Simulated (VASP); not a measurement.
# BN (P6_3mc) in VASP: a series of runs

The runs below take BN through single point, with LDA.

Program: VASP 6.6.1. These are calculated values, not measurements. Logs are shortened: lines on timing, memory, paths and dates and some standing lists are left out, and cuts for length are marked.

## 1. The cell of the first run

It takes space group P6_3mc (No. 186, hexagonal). Conventional cell: a = 2.580 Å, b = 2.580 Å, c = 4.272 Å, α = 90.00°, β = 90.00°, γ = 120.00°. B (site symmetry 3m) has 4 N at 1.58 to 1.60 Å within 2.1 Å. Within 2.1 Å of N (site symmetry 3m) lie 4 B at 1.58 to 1.60 Å.

## 2. Single point, LDA

The input, INCAR:

```
PREC = Accurate
ENCUT = 600
EDIFF = 1E-6
ISMEAR = 0
SIGMA = 0.01
LREAL = False
LASPH = True
NELM = 120
ALGO = Normal
ISIF = 2
LWAVE = False
LCHARG = False
GGA = CA
NBANDS = 16
GGA_COMPAT = False
```

The input, KPOINTS:

```
regular mesh
0
Gamma
  12 12 6
```

The input, POSCAR:

```
BN
1.0
    2.5803058787      0.0000000000      0.0000000000
   -1.2901529394      2.2346104364      0.0000000000
    0.0000000000      0.0000000000      4.2723597732
B N
2 2
Direct
    0.6666666667      0.3333333333      0.0000000000
    0.3333333333      0.6666666667      0.5000000000
    0.6666666667      0.3333333333      0.3750000000
    0.3333333333      0.6666666667      0.8750000000
```

Potentials or basis: VASP PAW LDA potentials, release 64 (B, N).

Started as:

```console
$ cat potpaw_LDA.64/B/POTCAR potpaw_LDA.64/N/POTCAR > POTCAR
$ mpirun -np 1 vasp_std > vasp.out
```

OUTCAR:

```text
PREC = Accurate
   ENCUT = 600
   EDIFF = 1E-6
   ISMEAR = 0
   LREAL = False
   LASPH = True
   NELM = 120
   ISIF = 2
   GGA = CA

 ion  position               nearest neighbor table
   1  0.667  0.333  0.000-   4 1.58   4 1.58   4 1.58   3 1.60
   2  0.333  0.667  0.500-   3 1.58   3 1.58   3 1.58   4 1.60
   3  0.667  0.333  0.375-   2 1.58   2 1.58   2 1.58   1 1.60
   4  0.333  0.667  0.875-   1 1.58   1 1.58   1 1.58   2 1.60

  LATTYP: Found a hexagonal cell.
 ALAT       =     2.5803058787
 C/A-ratio  =     1.6557570978

  Lattice vectors:

 A1 = (   2.5803058787,   0.0000000000,   0.0000000000)
 A2 = (  -1.2901529394,   2.2346104364,   0.0000000000)
 A3 = (   0.0000000000,   0.0000000000,   4.2723597732)

Analysis of symmetry for initial positions (statically):
=====================================================================
 Subroutine PRICEL returns:
 Original cell was already a primitive cell.

 Routine SETGRP: Setting up the symmetry group for a
 hexagonal supercell.

 Subroutine GETGRP returns: Found 12 space group operations
 (whereof  6 operations were pure point group operations)
 out of a pool of 24 trial point group operations.

The static configuration has the point symmetry C_3v.
 The point group associated with its full space group is C_6v.

Analysis of symmetry for dynamics (positions and initial velocities):
=====================================================================
 Subroutine PRICEL returns:
 Original cell was already a primitive cell.

 Routine SETGRP: Setting up the symmetry group for a
 hexagonal supercell.

 Subroutine GETGRP returns: Found 12 space group operations
 (whereof  6 operations were pure point group operations)
 out of a pool of 24 trial point group operations.

The dynamic configuration has the point symmetry C_3v.
 The point group associated with its full space group is C_6v.

 Subroutine INISYM returns: Found 12 space group operations
 (whereof  6 operations are pure point group operations),
 and found     1 'primitive' translations

----------------------------------------------------------------------------------------

                                     Primitive cell

  volume of cell :      24.6343

  direct lattice vectors                    reciprocal lattice vectors
     2.580305879  0.000000000  0.000000000     0.387550952  0.223752647  0.000000000
    -1.290152939  2.234610436  0.000000000     0.000000000  0.447505294  0.000000000
[... 92 lines left out ...]
   NSW    =      0    number of steps for IOM
   IBRION =     -1    ionic relax: 0-MD 1-quasi-New 2-CG
   NFREE  =      0    steps in history (QN), initial steepest desc. (CG)
   ISIF   =      2    stress and relaxation
   ISYM   =      2    0-nonsym 1-usesym 2-fastsym
   POTIM  = 0.5000    time-step for ionic-motion
   TEBEG  =    0.0;   TEEND  =   0.0 temperature during run
   PSTRESS=    0.0 pullay stress
   NELECT =      16.0000    total number of electrons
   NUPDOWN=      -1.0000    fix difference up-down
   EMIN   =  10.00;   EMAX   =-10.00  energy-range for DOS
   EFERMI =   0.00;   METHOD = LEGACY
   ISMEAR =     0;   SIGMA  =   0.01  broadening in eV -4-tet -1-fermi 0-gaus
   EFERMI_NEDOS =   21; number of points for ismear=-14 and -15
   IALGO  =     38    algorithm
   IMIX   =      4    mixing-type and parameters
     AMIX     =   0.40;   BMIX     =  1.00
     AMIX_MAG =   1.60;   BMIX_MAG =  1.00
  volume/ion in A,a.u.               =       6.16        41.56
  Fermi-wavevector in a.u.,A,eV,Ry     =   1.417755  2.679169 27.348111  2.010029
  Thomas-Fermi vector in A             =   2.538952
   LORBIT       =      0    0 simple, 1 ext, 2 COOP (PROOUT), +10 PAW based schemes
   GGA     = CA    functional components
   LHFCALC =     F    Hartree Fock is set to
   AEXX    =    0.0000 exact exchange contribution
   IVDW    =     0    specifies the selected vdW correction
   LEPSILON=     F    determine dielectric tensor
   LRPA    =     F    only Hartree local field effects (RPA)
 non-spin polarized calculation
 Gauss-broadening in eV      SIGMA  =   0.01
  energy-cutoff  :      600.00
  volume of cell :       24.63
 maximum number of plane-waves:       837
 NGX is ok and might be reduce to    24

 number of electron      16.0000000 magnetization

 Free energy of the ion-electron system (eV)
  ---------------------------------------------------
  ext. energy  EPLUGINS =         0.00000000
  ---------------------------------------------------
  free energy    TOTEN  =       -38.64291734 eV

  energy without entropy =      -38.64291734  energy(sigma->0) =      -38.64291734

 E-fermi :   7.1313     XC(G=0): -12.8968

 val. band max:        7.0145219345   @ k =   0.0000   0.0000   0.0000
 cond. band min:      12.0572025362   @ k =   0.3333   0.3333   0.0000
 fundamental gap:      5.0426806017
 Fermi energy:         7.1313295886

 k-point     1 :       0.0000    0.0000    0.0000
  band No.  band energies     occupation
      1     -12.7482      2.00000
      2      -8.7311      2.00000
      3      -3.5315      2.00000
      4       4.9828      2.00000
      5       4.9828      2.00000
      6       6.7794      2.00000
[... 433 lines left out ...]
      3      -1.4919      2.00000
      4      -0.0927      2.00000
      5       1.2418      2.00000
      6       2.8892      2.00000
[... 8 lines left out ...]
     15      22.3498      0.00000
     16      22.5492      0.00000

 [... further k-points ...]

------------------------ aborting loop because EDIFF is reached ----------------------------------------

  FORCE on cell =-STRESS in cart. coord.  units (eV):
  Direction    XX          YY          ZZ          XY          YZ          ZX
  --------------------------------------------------------------------------------------
  -------------------------------------------------------------------------------------
  Total       -3.5780896     -3.5780896     -3.7098809      0.0000000      0.0000000      0.0000000
  in kB     -232.7131690   -232.7131681   -241.2846632      0.0000000      0.0000000      0.0000000
  external PRESSURE =    -235.5703334 kB  Pullay stress =       0.0000000 kB

 VOLUME and BASIS-vectors are now :
 -----------------------------------------------------------------------------
  energy-cutoff  :      600.00
  volume of cell :       24.63
      direct lattice vectors                 reciprocal lattice vectors
     2.580305879  0.000000000  0.000000000     0.387550952  0.223752647  0.000000000
    -1.290152939  2.234610436  0.000000000     0.000000000  0.447505294  0.000000000
     0.000000000  0.000000000  4.272359773     0.000000000  0.000000000  0.234062685

 POSITION                                       TOTAL-FORCE (eV/Angst)
 -----------------------------------------------------------------------------------
      1.29015      0.74487      0.00000         0.000000      0.000000      0.004342
     -0.00000      1.48974      2.13618         0.000000      0.000000      0.004342
      1.29015      0.74487      1.60213        -0.000000     -0.000000     -0.004342
     -0.00000      1.48974      3.73831         0.000000      0.000000     -0.004342
 -----------------------------------------------------------------------------------
    total drift:                                0.000000      0.000000     -0.000438

  FREE ENERGIE OF THE ION-ELECTRON SYSTEM (eV)
  ---------------------------------------------------
  free  energy   TOTEN  =       -38.6429173372 eV

  energy  without entropy=      -38.6429173372  energy(sigma->0) =      -38.64291734
```

Run time: 18 s. Hardware: 1 thread of Intel Xeon 8481C, shared host; peak memory 0.15 GiB.

What came out:

```
Free energy            : -38.6429 eV
Pressure               : -23.6 GPa
Largest force          : 0.004 eV/Å
Band gap on the k mesh : 5.04 eV (least direct gap 7.97 eV)
```

Forces in eV/Å, atoms in the order of the input:
```
B    0.000  0.000  0.004
B    0.000  0.000  0.004
N    0.000  0.000 -0.004
N    0.000  0.000 -0.004
```

Levels at points of the mesh, in eV from the valence-band top:
```tsv
k point	band 4	band 5	band 6	band 7	band 8	band 9	band 10	band 11	band 12	band 13
(0.00, 0.00, 0.00)	-2.03	-2.03	-0.24	0.00	0.00	8.09	8.09	8.21	9.12	10.23
(0.50, 0.00, 0.00)	-7.54	-6.65	-4.79	-4.23	-2.04	6.48	7.69	10.29	11.04	12.33
(0.00, 0.00, 0.50)	-5.51	-1.12	-1.12	-1.12	-1.12	9.10	9.10	9.59	9.59	9.59
(0.50, 0.00, 0.50)	-9.68	-3.62	-3.62	-3.43	-3.43	6.34	6.34	9.68	9.68	13.74
```

Caveat: the cell stands under tension.

## 3. Single point, LDA

This run uses another cell than the first one, of 5.53 Å³/atom.

Changes to INCAR since step 2:

```diff
@@ -12,3 +12,2 @@
 LCHARG = False
-GGA = CA
 NBANDS = 16
```

The input, KPOINTS:

```
Automatic mesh
0
Gamma
  12 12 6
```

The input, POSCAR:

```
BN
1.0
    2.4900894273      0.0000000000      0.0000000000
   -1.2450447136      2.1564806978      0.0000000000
    0.0000000000      0.0000000000      4.1229832434
B N
2 2
Direct
    0.6666666667      0.3333333333      0.0000000000
    0.3333333333      0.6666666667      0.5000000000
    0.6666666667      0.3333333333      0.3750000000
    0.3333333333      0.6666666667      0.8750000000
```

Potentials or basis: VASP PAW LDA potentials, release 64 (B, N).

Started as:

```console
$ cat potpaw_LDA.64/B/POTCAR potpaw_LDA.64/N/POTCAR > POTCAR
$ mpirun -np 1 vasp_std > vasp.out
```

Run time: 20 s. Hardware: 1 thread of Intel Xeon 8481C, shared host; peak memory 0.14 GiB.

The run converged. Its results:

- Free energy: -38.7083 eV
- Pressure: 17.7 GPa
- Largest force: 0.104 eV/Å
- Band gap on the k mesh: 4.87 eV (least direct gap 8.48 eV)

Forces on the atoms (eV/Å):
```
B    0.000  0.000  0.104
B    0.000  0.000  0.104
N    0.000  0.000 -0.104
N    0.000  0.000 -0.104
```

Stress tensor (GPa, compression positive):
```
17.97  0.00  0.00
 0.00 17.97  0.00
 0.00  0.00 17.26
```

Levels at points of the mesh, in eV from the valence-band top:
```
           k point  band 5  band 6  band 7  band 8  band 9  band 10  band 11  band 12
(0.00, 0.00, 0.00)   -2.26   -0.27    0.00    0.00    8.52     8.52     8.80    10.45
(0.50, 0.00, 0.00)   -7.26   -5.34   -4.77   -2.27    6.87     8.02    10.86    12.00
(0.00, 0.00, 0.50)   -1.26   -1.26   -1.26   -1.26   10.07    10.07    10.16    10.16
(0.50, 0.00, 0.50)   -4.04   -4.04   -3.78   -3.78    6.73     6.73    10.40    10.40
```

Caveat: the cell stands under pressure. Expect the measured gap to be larger: semilocal functionals such as LDA lack the derivative discontinuity.

## 4. Single point, LDA

This run uses another cell than the first one, of 6.00 Å³/atom.

The input, INCAR:

```
SYSTEM = BN
ALGO = Normal
EDIFF = 1E-6
ENCUT = 600
GGA_COMPAT = .FALSE.
ISIF = 2
ISMEAR = 0
LASPH = .TRUE.
LCHARG = .FALSE.
LREAL = .FALSE.
LWAVE = .FALSE.
NBANDS = 16
NELM = 120
PREC = Accurate
SIGMA = 0.01
```

The input, KPOINTS:

```
k-points
0
G
  12 12 6
  0 0 0
```

The input, POSCAR:

```
BN
1.0
    2.5583447637      0.0000000000      0.0000000000
   -1.2791723818      2.2155915529      0.0000000000
    0.0000000000      0.0000000000      4.2359975011
B N
2 2
Direct
    0.6666666667      0.3333333333      0.0000000000
    0.3333333333      0.6666666667      0.5000000000
    0.6666666667      0.3333333333      0.3750000000
    0.3333333333      0.6666666667      0.8750000000
```

Started as:

```console
$ cat potpaw_LDA.64/B/POTCAR potpaw_LDA.64/N/POTCAR > POTCAR
$ mpirun -np 1 vasp_std > vasp.out
```

Run time: 19 s. Hardware: 1 thread of Intel Xeon (Emerald Rapids), shared host; peak memory 0.14 GiB.

The run converged. Its results:

```
Free energy            : -38.7170 eV
Pressure               : -15.1 GPa
Largest force          : 0.026 eV/Å
Band gap on the k mesh : 5.01 eV (least direct gap 8.10 eV)
```

Forces in eV/Å, atoms in the order of the input:
```
B    0.000  0.000  0.026
B    0.000  0.000  0.026
N    0.000  0.000 -0.026
N    0.000  0.000 -0.026
```

Stress tensor (GPa, compression positive):
```
-14.81   0.00   0.00
  0.00 -14.81   0.00
  0.00   0.00 -15.65
```

Levels at points of the mesh, in eV from the valence-band top:
```
           k point  band 6  band 7  band 8  band 9  band 10  band 11
(0.00, 0.00, 0.00)   -0.24    0.00    0.00    8.20     8.20     8.36
(0.50, 0.00, 0.00)   -4.92   -4.36   -2.09    6.57     7.77    10.43
(0.00, 0.00, 0.50)   -1.15   -1.15   -1.15    9.33     9.33     9.72
(0.50, 0.00, 0.50)   -3.72   -3.51   -3.51    6.43     6.43     9.85
```

Caveat: the cell stands under tension.

## 5. Overview

| cell | gap on the mesh (eV) | pressure (GPa) | largest force (eV/Å) |
| --- | --- | --- | --- |
| a = 2.580, b = 2.580, c = 4.272 Å, angles 90.0, 90.0, 120.0°, 4 atoms | 5.04 | -23.6 | - |
| a = 2.490, b = 2.490, c = 4.123 Å, angles 90.0, 90.0, 120.0°, 4 atoms | 4.87 | 17.7 | 0.10 |
| a = 2.558, b = 2.558, c = 4.236 Å, angles 90.0, 90.0, 120.0°, 4 atoms | 5.01 | -15.1 | 0.03 |

Alike in all rows: task single point; level LDA; potentials or basis VASP PAW LDA potentials, release 64 (B, N); no spin polarisation; k mesh 12 × 12 × 6; cutoff (eV) 600; smearing gaussian 0.01 eV.

Caveats: the cell stands under tension (at least some runs); the cell stands under pressure (at least some runs).

Absolute energies hang on the potentials; compare differences alone.
